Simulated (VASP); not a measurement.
The system is Au.

```xyz
1
Lattice="0.0000 2.0391 2.0391 2.0391 0.0000 2.0391 2.0391 2.0391 0.0000" Properties=species:S:1:pos:R:3 pbc="T T T"
Au    0.0000    0.0000    0.0000
```

```yaml
Program: VASP 6.6.1
Task: relaxation of cell and atoms
Functional: LDA
Potentials_or_basis: VASP PAW LDA potentials, release 64 (Au)
Cutoff: 500 eV
k_mesh: 21 × 21 × 21
Occupations: fermi-dirac, width 0.05 eV
Spin: no spin polarisation
```

At the start: pressure -3.8 GPa; volume 16.96 Å³/atom.

Task: How do energy, volume and symmetry change on relaxing?

Result: Over 4 steps the energy falls by 4.2 meV/atom and the volume is 16.61 Å³/atom (-2.1 %); space group Fm-3m (No. 225, to 0.1 Å) before and after.

The path:
| step | energy change (eV) | largest force (eV/Å) | pressure (GPa) | volume (Å³) |
| --- | --- | --- | --- | --- |
| 1 | 0.0000 | 0.0000 | -3.78 | 16.96 |
| 2 | 0.0107 | 0.0000 | 8.13 | 15.99 |
| 3 | -0.0042 | 0.0000 | -0.05 | 16.61 |
| 4 | -0.0042 | 0.0000 | 0.03 | 16.61 |

Final structure:
```
CELL_PARAMETERS angstrom
0.00000 2.02492 2.02492
2.02492 0.00000 2.02492
2.02492 2.02492 0.00000
ATOMIC_POSITIONS crystal
Au 0.00000 0.00000 0.00000
```

Timing: a run of the LDA cell relaxation behind this needed 44 s (wall time) on one MPI rank of Intel Xeon 8481C. The command was `mpirun -np 1 vasp_std > vasp.out`. The host was shared with other jobs.
